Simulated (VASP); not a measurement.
Here is a VASP 6.6.1 calculation.

INCAR

```
PREC     = Accurate       # precision mode
ENCUT    = 700            # plane-wave cutoff, eV
EDIFF    = 1E-6           # SCF threshold, eV
ISMEAR   = 0              # smearing method
SIGMA    = 0.05           # smearing width, eV
LREAL    = F              # projectors in reciprocal space
LASPH    = T              # aspherical terms in the spheres
NELM     = 120            # most SCF steps
ALGO     = Normal         # electronic algorithm
ISIF     = 2              # what is computed and relaxed
LWAVE    = F              # write WAVECAR
LCHARG   = F              # write CHGCAR
GGA      = PE             # functional
NBANDS   = 18             # bands
GGA_COMPAT= F
```

The input KPOINTS:

```
Automatic mesh
0
Gamma
  14 14 14
```

The input POSCAR:

```
MnO
1.0
    1.5543256950      0.8973903598      2.0540009538
   -1.5543256950      0.8973903598      2.0540009538
    0.0000000000     -1.7947807155      2.0540009556
Mn O
1 1
Direct
    1.0000000000      0.0000000000      0.0000000000
    0.5000000000      0.5000000000      0.5000000000
```

Potentials or basis: VASP PAW PBE potentials, release 64 (Mn_sv, O).

Run with:

```bash
$ cat potpaw_PBE.64/Mn_sv/POTCAR potpaw_PBE.64/O/POTCAR > POTCAR
$ mpirun -np 1 vasp_std > vasp.out
```

Estimate the band gap on the k mesh.

zero (an odd number of electrons rules out a gap without spin polarisation).

Predict the pressure.

-5.7 GPa.

Stress tensor (GPa, compression positive):
```
-5.77  0.00  0.00
 0.00 -5.77  0.00
 0.00  0.00 -5.58
```

Caveat: the cell stands under tension; an odd number of electrons without spin polarisation forces a metal; a magnetic or distorted state may lie lower; the run has no spin polarisation; semilocal functionals often make such compounds metallic where correlation or magnetic order opens a gap, which also shifts bond lengths. Spin polarisation is off, so any magnetic state and its effect on volume and gap are missing.

Run time: the PBE single point behind this (2 atoms in its input) took 53 s (wall time) on one MPI rank of Intel Xeon Platinum 8375C (Ice Lake). The host was shared, so the time is rough.
